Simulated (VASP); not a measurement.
# Te2Mo in VASP: settings compared

Te2Mo is run at these levels: PBE, LDA, r2SCAN; tasks: single point.

Everything below comes from runs of VASP 6.6.1. Logs are shortened: lines on timing, memory, paths and dates and some standing lists are left out, and cuts for length are marked.

## Step 1: The cell of the first run

The cell holds a slab with vacuum, 3 atoms: a = 3.561 Å, b = 3.561 Å, c = 31.534 Å, α = 90.00°, β = 90.00°, γ = 120.00°.

## Step 2: Single point, PBE

The input, INCAR:

```
PREC = Accurate
ENCUT = 520
EDIFF = 1E-7
ISMEAR = -1
SIGMA = 0.02
LREAL = False
LASPH = True
NELM = 80
ALGO = Normal
ISIF = 2
LWAVE = False
LCHARG = False
LDIPOL = True
IDIPOL = 3
DIPOL = 0.5 0.5 0.285
GGA = PE
NBANDS = 20
```

The input, KPOINTS:

```
Automatic mesh
0
Gamma
  12 12 1
```

The input, POSCAR:

```
Te2Mo
1.0
    3.5613615028      0.0000000000      0.0000000000
   -1.7806807514      3.0842295335      0.0000000000
    0.0000000000      0.0000000000     31.5341825584
Mo Te
1 2
Direct
    0.3333333333      0.6666666667      0.2854045759
    0.6666666667      0.3333333333      0.3421377286
    0.6666666667      0.3333333333      0.2286714232
```

Potentials or basis: VASP PAW PBE potentials, release 64 (Mo_sv, Te).

Run with:

```bash
> cat potpaw_PBE.64/Mo_sv/POTCAR potpaw_PBE.64/Te/POTCAR > POTCAR
> mpirun -np 1 vasp_std > vasp.out
```

OUTCAR:

```text
PREC = Accurate
   ENCUT = 520
   EDIFF = 1E-7
   ISMEAR = -1
   LREAL = False
   LASPH = True
   NELM = 80
   ISIF = 2
   GGA = PE

 ion  position               nearest neighbor table
   1  0.333  0.667  0.285-   2 2.73   3 2.73   2 2.73   3 2.73   2 2.73   3 2.73
   2  0.667  0.333  0.342-   1 2.73   1 2.73   1 2.73   3 3.58
   3  0.667  0.333  0.229-   1 2.73   1 2.73   1 2.73   2 3.58

  LATTYP: Found a hexagonal cell.
 ALAT       =     3.5613615028
 C/A-ratio  =     8.8545300817

  Lattice vectors:

 A1 = (   3.5613615028,   0.0000000000,   0.0000000000)
 A2 = (  -1.7806807514,   3.0842295335,   0.0000000000)
 A3 = (   0.0000000000,   0.0000000000,  31.5341825584)

Analysis of symmetry for initial positions (statically):
=====================================================================
 Subroutine PRICEL returns:
 Original cell was already a primitive cell.

 Routine SETGRP: Setting up the symmetry group for a
 hexagonal supercell.

 Subroutine GETGRP returns: Found 12 space group operations
 (whereof  6 operations were pure point group operations)
 out of a pool of 24 trial point group operations.

The static configuration has the point symmetry C_3v.
 The point group associated with its full space group is D_3h.

Analysis of symmetry for dynamics (positions and initial velocities):
=====================================================================
 Subroutine PRICEL returns:
 Original cell was already a primitive cell.

 Routine SETGRP: Setting up the symmetry group for a
 hexagonal supercell.

 Subroutine GETGRP returns: Found 12 space group operations
 (whereof  6 operations were pure point group operations)
 out of a pool of 24 trial point group operations.

The dynamic configuration has the point symmetry C_3v.
 The point group associated with its full space group is D_3h.

 Subroutine INISYM returns: Found 12 space group operations
 (whereof  6 operations are pure point group operations),
 and found     1 'primitive' translations

----------------------------------------------------------------------------------------

                                     Primitive cell

  volume of cell :     346.3732

  direct lattice vectors                    reciprocal lattice vectors
     3.561361503  0.000000000  0.000000000     0.280791489  0.162115042  0.000000000
    -1.780680751  3.084229533  0.000000000     0.000000000  0.324230084  0.000000000
     0.000000000  0.000000000 31.534182558     0.000000000  0.000000000  0.031711620

  length of vectors
     3.561361503  3.561361503 31.534182558     0.324230084  0.324230084  0.031711620

  position of ions in fractional coordinates (direct lattice)
     0.333333333  0.666666667  0.285404576
     0.666666667  0.333333333  0.342137729
     0.666666667  0.333333333  0.228671423

  ion indices of the primitive-cell ions
   primitive index   ion index
                 1           1
                 2           2
                 3           3

----------------------------------------------------------------------------------------

 KPOINTS: Automatic mesh

Automatic generation of k-mesh.
 Grid dimensions read from file:
 generate k-points for:   12   12    1

 Generating k-lattice:

  Cartesian coordinates                     Fractional coordinates (reciprocal lattice)
     0.023399291  0.013509587  0.000000000     0.083333333  0.000000000  0.000000000
     0.000000000  0.027019174  0.000000000     0.000000000  0.083333333  0.000000000
     0.000000000  0.000000000  0.031711620     0.000000000  0.000000000  1.000000000

  Length of vectors
     0.027019174  0.027019174  0.031711620

  Shift w.r.t. Gamma in fractional coordinates (k-lattice)
     0.000000000  0.000000000  0.000000000

 Subroutine IBZKPT returns following result:
 ===========================================

 Found     19 irreducible k-points:

 Following reciprocal coordinates:
            Coordinates               Weight
  0.000000  0.000000  0.000000      1.000000
  0.083333  0.000000  0.000000      6.000000
  0.166667  0.000000  0.000000      6.000000
  0.250000  0.000000  0.000000      6.000000
  0.333333  0.000000  0.000000      6.000000
  0.416667  0.000000  0.000000      6.000000
[... 11 lines left out ...]
  0.333333  0.250000  0.000000     12.000000
  0.333333  0.333333  0.000000      2.000000
   k-points           NKPTS =     19   k-points in BZ     NKDIM =     19   number of bands    NBANDS=     20
   number of dos      NEDOS =    301   number of ions     NIONS =      3
   total plane-waves  NPLWV = 188160
   dimension x,y,z NGX =    28 NGY =   28 NGZ =  240
   dimension x,y,z NGXF=    56 NGYF=   56 NGZF=  480
   ions per type =               1   2
   NGX,Y,Z   is equivalent  to a cutoff of  13.07, 13.07, 12.65 a.u.
   NGXF,Y,Z  is equivalent  to a cutoff of  26.14, 26.14, 25.31 a.u.
 SYSTEM =  unknown system
   PREC   = accura    normal or accurate (medium, high low for compatibility)
   ISTART =      0    job   : 0-new  1-cont  2-samecut
   ICHARG =      2    charge: 1-file 2-atom 10-const
   ISPIN  =      1    spin polarized calculation?
   LNONCOLLINEAR =      F non collinear calculations
   LSORBIT =      F    spin-orbit coupling
   LASPH  =      T    aspherical Exc in radial PAW
   ENCUT  =  520.0 eV  38.22 Ry    6.18 a.u.   6.62  6.62 58.63*2*pi/ulx,y,z
   NELM   =     80;   NELMIN=  2; NELMDL= -5     # of ELM steps
   EDIFF  = 0.1E-06   stopping-criterion for ELM
   LREAL  =      F    real-space projection
   EDIFFG = 0.1E-05   stopping-criterion for IOM
   NSW    =      0    number of steps for IOM
   IBRION =     -1    ionic relax: 0-MD 1-quasi-New 2-CG
   NFREE  =      0    steps in history (QN), initial steepest desc. (CG)
   ISIF   =      2    stress and relaxation
   ISYM   =      2    0-nonsym 1-usesym 2-fastsym
   POTIM  = 0.5000    time-step for ionic-motion
   TEBEG  =    0.0;   TEEND  =   0.0 temperature during run
   PSTRESS=    0.0 pullay stress
   NELECT =      26.0000    total number of electrons
   NUPDOWN=      -1.0000    fix difference up-down
   EMIN   =  10.00;   EMAX   =-10.00  energy-range for DOS
   EFERMI =   0.00;   METHOD = LEGACY
   ISMEAR =    -1;   SIGMA  =   0.02  broadening in eV -4-tet -1-fermi 0-gaus
   EFERMI_NEDOS =   21; number of points for ismear=-14 and -15
   IALGO  =     38    algorithm
   IMIX   =      4    mixing-type and parameters
     AMIX     =   0.40;   BMIX     =  1.00
     AMIX_MAG =   1.60;   BMIX_MAG =  1.00
  volume/ion in A,a.u.               =     115.46       779.15
  Fermi-wavevector in a.u.,A,eV,Ry     =   0.690586  1.305019  6.488743  0.476909
  Thomas-Fermi vector in A             =   1.771996
   LORBIT       =      0    0 simple, 1 ext, 2 COOP (PROOUT), +10 PAW based schemes
   GGA     = PE    functional components
   LHFCALC =     F    Hartree Fock is set to
   AEXX    =    0.0000 exact exchange contribution
   IVDW    =     0    specifies the selected vdW correction
   LEPSILON=     F    determine dielectric tensor
   LRPA    =     F    only Hartree local field effects (RPA)
 non-spin polarized calculation
  energy-cutoff  :      520.00
  volume of cell :      346.37
 maximum number of plane-waves:      9441
 NGX is ok and might be reduce to    28
   NGX = 13   NGY = 13   NGZ =117

 dipolmoment           0.000000      0.000000     -0.000012 electrons x Angstroem

 number of electron      26.0000001 magnetization

 dipolmoment           0.000000      0.000000      0.000000 electrons x Angstroem

 Free energy of the ion-electron system (eV)
  ---------------------------------------------------
  ext. energy  EPLUGINS =         0.00000000
  ---------------------------------------------------
  free energy    TOTEN  =       -18.02008253 eV

  energy without entropy =      -18.02008253  energy(sigma->0) =      -18.02008253

 E-fermi :  -1.5743     XC(G=0):  -2.6425

 val. band max:       -2.1346215971   @ k =   0.3333   0.3333   0.0000
 cond. band min:      -1.0893669449   @ k =   0.3333   0.3333   0.0000
 fundamental gap:      1.0452546522
 Fermi energy:        -1.5742770725

 k-point     1 :       0.0000    0.0000    0.0000
  band No.  band energies     occupation
      1     -62.8008      2.00000
      2     -36.9447      2.00000
      3     -36.8523      2.00000
      4     -36.8523      2.00000
      5     -14.6669      2.00000
      6     -13.6820      2.00000
[... 12 lines left out ...]
     19       2.3851      0.00000
     20       2.8565      0.00000

 k-point     2 :       0.0833    0.0000    0.0000
  band No.  band energies     occupation
      1     -62.8002      2.00000
      2     -36.9430      2.00000
      3     -36.8601      2.00000
      4     -36.8541      2.00000
      5     -14.5738      2.00000
      6     -13.6184      2.00000
[... 12 lines left out ...]
     19       2.5004      0.00000
     20       2.9707      0.00000

 k-point     3 :       0.1667    0.0000    0.0000
  band No.  band energies     occupation
      1     -62.7987      2.00000
      2     -36.9383      2.00000
      3     -36.8811      2.00000
      4     -36.8590      2.00000
      5     -14.3038      2.00000
      6     -13.4344      2.00000
[... 12 lines left out ...]
     19       2.8321      0.00000
     20       3.2989      0.00000

 k-point     4 :       0.2500    0.0000    0.0000
  band No.  band energies     occupation
      1     -62.7966      2.00000
      2     -36.9319      2.00000
      3     -36.9096      2.00000
      4     -36.8657      2.00000
      5     -13.8881      2.00000
      6     -13.1533      2.00000
[... 314 lines left out ...]
 k-point    18 :       0.3333    0.2500    0.0000
  band No.  band energies     occupation
      1     -62.7918      2.00000
      2     -36.9471      2.00000
      3     -36.9169      2.00000
      4     -36.9113      2.00000
      5     -12.5611      2.00000
      6     -12.2725      2.00000
[... 12 lines left out ...]
     19       3.8212      0.00000
     20       5.0047      0.00000

 k-point    19 :       0.3333    0.3333    0.0000
  band No.  band energies     occupation
      1     -62.7915      2.00000
      2     -36.9394      2.00000
      3     -36.9237      2.00000
      4     -36.9160      2.00000
      5     -12.4703      2.00000
      6     -12.2097      2.00000
[... 12 lines left out ...]
     19       3.0702      0.00000
     20       5.2365      0.00000

------------------------ aborting loop because EDIFF is reached ----------------------------------------

 vacuum level on the upper side and lower side of the slab       (xc-potential included)        -0.010        -0.010

  FORCE on cell =-STRESS in cart. coord.  units (eV):
  Direction    XX          YY          ZZ          XY          YZ          ZX
  --------------------------------------------------------------------------------------
  -------------------------------------------------------------------------------------
  Total        0.1641044      0.1641044      0.8431232      0.0000000      0.0000000      0.0000000
  in kB        0.7590782      0.7590782      3.8999346      0.0000000      0.0000000      0.0000000
  external PRESSURE =       1.8060303 kB  Pullay stress =       0.0000000 kB

 VOLUME and BASIS-vectors are now :
 -----------------------------------------------------------------------------
  energy-cutoff  :      520.00
  volume of cell :      346.37
      direct lattice vectors                 reciprocal lattice vectors
     3.561361503  0.000000000  0.000000000     0.280791489  0.162115042  0.000000000
    -1.780680751  3.084229533  0.000000000     0.000000000  0.324230084  0.000000000
     0.000000000  0.000000000 31.534182558     0.000000000  0.000000000  0.031711620

 POSITION                                       TOTAL-FORCE (eV/Angst)
 -----------------------------------------------------------------------------------
     -0.00000      2.05615      9.00000        -0.000000      0.000000      0.000000
      1.78068      1.02808     10.78903         0.000000      0.000000      0.238725
      1.78068      1.02808      7.21097         0.000000     -0.000000     -0.238725
 -----------------------------------------------------------------------------------
    total drift:                                0.000000     -0.000000      0.000008

  FREE ENERGIE OF THE ION-ELECTRON SYSTEM (eV)
  ---------------------------------------------------
  free  energy   TOTEN  =       -18.0200825262 eV

  energy  without entropy=      -18.0200825262  energy(sigma->0) =      -18.02008253

 vacuum level on the upper side and lower side of the slab         2.777         2.777
```

It took 1.9 min on 1 thread of Intel Xeon 6975P-C (Granite Rapids), shared host; peak memory 0.53 GiB.

What came out:

```
Free energy            : -18.0201 eV
Largest force          : 0.239 eV/Å
Band gap on the k mesh : 1.05 eV, direct
```

Forces on the atoms (eV/Å):
```
Mo   0.000  0.000  0.000
Te   0.000  0.000  0.239
Te   0.000  0.000 -0.239
```

Caveat: spin-orbit coupling is left out, which moves the levels of the heavy elements.

## Step 3: Single point, LDA

The input, INCAR:

```
SYSTEM = Te2Mo
PREC = Accurate
ENCUT = 520
EDIFF = 1E-7
ISMEAR = 0
SIGMA = 0.01
LREAL = .False.
LASPH = .True.
NELM = 60
ALGO = Normal
ISIF = 2
LWAVE = .False.
LCHARG = .False.
LDIPOL = .True.
IDIPOL = 3
DIPOL = 0.5 0.5 0.285
GGA = CA
NBANDS = 20
```

The input, KPOINTS:

```
regular mesh
0
Gamma
  12 12 1
  0 0 0
```

POSCAR is that of step 2.

Potentials or basis: VASP PAW LDA potentials, release 64 (Mo_sv, Te).

Run with:

```bash
> cat potpaw_LDA.64/Mo_sv/POTCAR potpaw_LDA.64/Te/POTCAR > POTCAR
> mpirun -np 1 vasp_std > vasp.out
```

OUTCAR:

```text
SYSTEM = Te2Mo
   PREC = Accurate
   ENCUT = 520
   EDIFF = 1E-7
   ISMEAR = 0
   LREAL = .False.
   LASPH = .True.
   NELM = 60
   ISIF = 2
   GGA = CA

 ion  position               nearest neighbor table
   1  0.333  0.667  0.285-   2 2.73   3 2.73   2 2.73   3 2.73   2 2.73   3 2.73
   2  0.667  0.333  0.342-   1 2.73   1 2.73   1 2.73   3 3.58
   3  0.667  0.333  0.229-   1 2.73   1 2.73   1 2.73   2 3.58

  LATTYP: Found a hexagonal cell.
 ALAT       =     3.5613615028
 C/A-ratio  =     8.8545300817

  Lattice vectors:

 A1 = (   3.5613615028,   0.0000000000,   0.0000000000)
 A2 = (  -1.7806807514,   3.0842295335,   0.0000000000)
 A3 = (   0.0000000000,   0.0000000000,  31.5341825584)

Analysis of symmetry for initial positions (statically):
=====================================================================
 Subroutine PRICEL returns:
 Original cell was already a primitive cell.

 Routine SETGRP: Setting up the symmetry group for a
 hexagonal supercell.

 Subroutine GETGRP returns: Found 12 space group operations
 (whereof  6 operations were pure point group operations)
 out of a pool of 24 trial point group operations.

The static configuration has the point symmetry C_3v.
 The point group associated with its full space group is D_3h.

Analysis of symmetry for dynamics (positions and initial velocities):
=====================================================================
 Subroutine PRICEL returns:
 Original cell was already a primitive cell.

 Routine SETGRP: Setting up the symmetry group for a
 hexagonal supercell.

 Subroutine GETGRP returns: Found 12 space group operations
 (whereof  6 operations were pure point group operations)
 out of a pool of 24 trial point group operations.

The dynamic configuration has the point symmetry C_3v.
 The point group associated with its full space group is D_3h.

[... 116 lines left out ...]
  Fermi-wavevector in a.u.,A,eV,Ry     =   0.690586  1.305019  6.488743  0.476909
  Thomas-Fermi vector in A             =   1.771996
   LORBIT       =      0    0 simple, 1 ext, 2 COOP (PROOUT), +10 PAW based schemes
   GGA     = CA    functional components
   LHFCALC =     F    Hartree Fock is set to
   AEXX    =    0.0000 exact exchange contribution
   IVDW    =     0    specifies the selected vdW correction
   LEPSILON=     F    determine dielectric tensor
   LRPA    =     F    only Hartree local field effects (RPA)
 non-spin polarized calculation
 Gauss-broadening in eV      SIGMA  =   0.01
  energy-cutoff  :      520.00
  volume of cell :      346.37
 maximum number of plane-waves:      9441
 NGX is ok and might be reduce to    28
   NGX = 13   NGY = 13   NGZ =117

 dipolmoment           0.000000      0.000000     -0.000012 electrons x Angstroem

 number of electron      26.0000001 magnetization

 dipolmoment           0.000000      0.000000      0.000001 electrons x Angstroem

 Free energy of the ion-electron system (eV)
  ---------------------------------------------------
  ext. energy  EPLUGINS =         0.00000000
  ---------------------------------------------------
  free energy    TOTEN  =       -20.41118834 eV

  energy without entropy =      -20.41118834  energy(sigma->0) =      -20.41118834

 E-fermi :  -2.2913     XC(G=0):  -2.6948

 val. band max:       -2.3948672797   @ k =   0.3333   0.3333   0.0000
 cond. band min:      -1.3541357772   @ k =   0.3333   0.3333   0.0000
 fundamental gap:      1.0407315025
 Fermi energy:        -2.2912918541

 k-point     1 :       0.0000    0.0000    0.0000
  band No.  band energies     occupation
      1     -62.6983      2.00000
      2     -37.0335      2.00000
      3     -36.9275      2.00000
      4     -36.9275      2.00000
      5     -14.9295      2.00000
      6     -13.9473      2.00000
[... 426 lines left out ...]
     19       2.7625      0.00000
     20       4.9278      0.00000

------------------------ aborting loop because EDIFF is reached ----------------------------------------

 vacuum level on the upper side and lower side of the slab       (xc-potential included)        -0.009        -0.009

  FORCE on cell =-STRESS in cart. coord.  units (eV):
  Direction    XX          YY          ZZ          XY          YZ          ZX
  --------------------------------------------------------------------------------------
  -------------------------------------------------------------------------------------
  Total       -2.3875311     -2.3875311     -1.3101295     -0.0000000     -0.0000000     -0.0000000
  in kB      -11.0437175    -11.0437175     -6.0601094     -0.0000000     -0.0000000     -0.0000000
  external PRESSURE =      -9.3825148 kB  Pullay stress =       0.0000000 kB

 VOLUME and BASIS-vectors are now :
 -----------------------------------------------------------------------------
  energy-cutoff  :      520.00
  volume of cell :      346.37
      direct lattice vectors                 reciprocal lattice vectors
     3.561361503  0.000000000  0.000000000     0.280791489  0.162115042  0.000000000
    -1.780680751  3.084229533  0.000000000     0.000000000  0.324230084  0.000000000
     0.000000000  0.000000000 31.534182558     0.000000000  0.000000000  0.031711620

 POSITION                                       TOTAL-FORCE (eV/Angst)
 -----------------------------------------------------------------------------------
     -0.00000      2.05615      9.00000        -0.000000      0.000000      0.000000
      1.78068      1.02808     10.78903         0.000000      0.000000     -0.362568
      1.78068      1.02808      7.21097         0.000000      0.000000      0.362568
 -----------------------------------------------------------------------------------
    total drift:                                0.000000     -0.000000      0.000012

  FREE ENERGIE OF THE ION-ELECTRON SYSTEM (eV)
  ---------------------------------------------------
  free  energy   TOTEN  =       -20.4111883420 eV

  energy  without entropy=      -20.4111883420  energy(sigma->0) =      -20.41118834

 vacuum level on the upper side and lower side of the slab         2.809         2.809
```

OSZICAR:

```text
N       E                     dE             d eps       ncg     rms          rms(c)
DAV:   1     0.130985813660E+03    0.13099E+03   -0.11700E+04  1064   0.925E+02
DAV:   2    -0.111498584786E+02   -0.14214E+03   -0.13936E+03  1080   0.189E+02
DAV:   3    -0.209483622267E+02   -0.97985E+01   -0.97289E+01  1040   0.447E+01
[... 18 lines left out ...]
DAV:  22    -0.204111874720E+02   -0.64345E-06   -0.49699E-09   628   0.337E-04    0.184E-04
DAV:  23    -0.204111880133E+02   -0.54135E-06   -0.43655E-09   604   0.363E-04    0.240E-04
DAV:  24    -0.204111881931E+02   -0.17977E-06    0.86317E-10   536   0.170E-04    0.126E-04
DAV:  25    -0.204111883049E+02   -0.11180E-06    0.14467E-09   504   0.107E-04    0.528E-05
DAV:  26    -0.204111883420E+02   -0.37073E-07    0.18319E-09   496   0.422E-05
   1 F= -.20411188E+02 E0= -.20411188E+02  d E =-.201164E-50
```

It took 2 min on 1 thread of Intel Xeon 6975P-C (Granite Rapids), shared host; peak memory 0.41 GiB.

Results:

| Property | Result |
| --- | --- |
| Free energy | -20.4112 eV |
| Largest force | 0.363 eV/Å |
| Band gap on the k mesh | 1.04 eV, direct |

Forces in eV/Å, atoms in the order of the input:
```
Mo   0.000  0.000  0.000
Te   0.000  0.000 -0.363
Te   0.000  0.000  0.363
```

Caveat: spin-orbit coupling is left out, which moves the levels of the heavy elements.

(Continued in part 2 of 2.)
